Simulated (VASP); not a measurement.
Runs of VASP 6.6.1 on LaS. The structure is that of space group Pm-3m (No. 221), or close to it. The cells are those of the table. 

| task | cell | gap on the mesh (eV) | pressure (GPa) |
| --- | --- | --- | --- |
| single point | a = 3.493 Å, 2 atoms | none | -0.1 |
| single point | a = 3.353 Å, 2 atoms | none | 14.9 |
| relaxation of cell and atoms | relaxed from a = 3.532 Å, 2 atoms | none | 0.0 |
| single point | a = 3.261 Å, 2 atoms | none | (a) |

Alike in all rows: level LDA; potentials or basis VASP PAW LDA potentials, release 64 (La, S); no spin polarisation; k mesh 12 × 12 × 12; cutoff (eV) 500; smearing gaussian 0.05 eV.

Fill in the values left out.

(a) 29.9.

Caveats: spin-orbit coupling is left out, which moves the levels of the heavy elements; an odd number of electrons without spin polarisation forces a metal; a magnetic or distorted state may lie lower; the cell stands under pressure (at least some runs).

A k mesh can miss the band edges, and the runs leave out spin-orbit coupling on La.

A gap of «none» marks levels without a gap at the run's occupations.

Wall time of the runs with 2 atoms in the input: LDA single point (3 runs), 21 to 41 s each; LDA cell relaxation, 72 s. They ran on one MPI rank of Intel Xeon 8481C. Launch command: `mpirun -np 1 vasp_std > vasp.out`. The times give a sense of scale, and aren't a controlled comparison. The hosts were shared with other jobs.
